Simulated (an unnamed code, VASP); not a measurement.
One calculation of GaN, two programs

```xyz
4
Lattice="3.1513 0.0000 0.0000 -1.5756 2.7291 0.0000 0.0000 0.0000 5.2081" Properties=species:S:1:pos:R:3 pbc="T T T"
Ga    0.0000    1.8194    0.0019
Ga    1.5756    0.9097    2.6059
N     0.0000    1.8194    1.9512
N     1.5756    0.9097    4.5552
```

Change from the starting cell: film at in-plane strain -0.01.

Alike in both runs: task single point; functional r2SCAN; k mesh 8 × 8 × 4; no spin polarisation.

|  | VASP | unnamed code |
| --- | --- | --- |
| version | VASP 6.6.1 | unnamed code |
| potentials or method | VASP PAW PBE potentials, release 64 (Ga_d, N_h) | PAW with the unnamed code's default frozen-core files, scalar-relativistic |
| plane-wave cutoff (eV) | 1460 | 500 |
| occupations | gaussian, width 0.01 eV | fixed |
| valence electrons in the cell | 36 | 36 |

VASP gave:

| Property | Result |
| --- | --- |
| gap on the k mesh at the Fermi level (eV) | 2.39 |
| pressure (GPa) | 4.2 |
| traceless stress, the component that is largest in VASP (GPa) | -3.15 |

Problem. What did the unnamed code give for the same quantities?

Solution. gap on the k mesh at the Fermi level (eV): 2.40; pressure (GPa): 3.1; traceless stress, the component that is largest in VASP (GPa): -3.12.

VASP's potentials were made for PBE, not for r2SCAN.

How long it took:

- unnamed code: 3.5 s of wall time on 2 threads of an Intel Xeon Platinum 8375C (Ice Lake), started by `dft run input.yaml --threads 2 --pin off --max-ram 5120MiB --backend cpu --events-out ev --progress --plain --runs-dir out`.

Each run was timed once on a shared host, so it is rough. A run may also have computed things that aren't shown. The unnamed code was a development build.
